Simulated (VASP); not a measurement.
## VN: relaxation of cell and atoms with PBE

VN:

```
CELL_PARAMETERS angstrom
0.00000 2.05804 2.05804
2.05804 0.00000 2.05804
2.05804 2.05804 0.00000
ATOMIC_POSITIONS crystal
V 0.50000 0.50000 0.50000
N 0.00000 0.00000 0.00000
```

| Property | Result |
| --- | --- |
| Program | VASP 6.6.1 |
| Task | relaxation of cell and atoms |
| Functional | PBE |
| Potentials or basis | VASP PAW PBE potentials, release 64 (V_sv, N) |
| Cutoff | 600 eV |
| k mesh | 18 × 18 × 18 |
| Occupations | gaussian, width 0.1 eV |
| Spin | no spin polarisation |
| Dipole correction | no |
| Further INCAR settings | ALGO = Normal; EDIFF = 1e-07; IBRION = 2; EDIFFG = -0.005; NSW = 100; ISIF = 3 |

The relaxed volume is 8.74 Å³/atom, the relaxed cell is a = 2.913 Å, b = 2.913 Å, c = 2.913 Å, α = 60.00°, β = 60.00°, γ = 60.00° and the space group after relaxing (to 0.05 Å) is Fm-3m (No. 225). The energy gained by relaxing is 0.0 meV/atom and the ionic steps are 3. The pressure after relaxing is 0.0 GPa.

Final structure:
```
V N
1.0
     0.00000    2.05961    2.05961
     2.05961    0.00000    2.05961
     2.05961    2.05961    0.00000
V N
1 1
Direct
  0.50000 0.50000 0.50000
  0.00000 0.00000 0.00000
```

Levels at points of the mesh, in eV from the Fermi level:
| k point | band 5 | band 6 | band 7 | band 8 | band 9 | band 10 | band 11 | band 12 | band 13 |
| --- | --- | --- | --- | --- | --- | --- | --- | --- | --- |
| (0.00, 0.00, 0.00) | -17.98 | -2.23 | -2.23 | -2.23 | -1.53 | -1.53 | -1.53 | -0.47 | -0.47 |
| (0.50, 0.00, 0.00) | -15.25 | -8.90 | -6.09 | -6.09 | 0.60 | 0.60 | 1.47 | 5.01 | 5.01 |
| (0.50, 0.50, 0.00) | -16.18 | -6.67 | -3.82 | -3.66 | -3.66 | 0.51 | 1.22 | 1.22 | 2.70 |

It took 37 s on 1 thread of Intel(R) Xeon(R) 6975P-C (Granite Rapids), with other jobs on the host, peak memory 0.19 GiB.

Caveat: the bands computed are all filled at some k points, so no gap is given; the run has no spin polarisation.
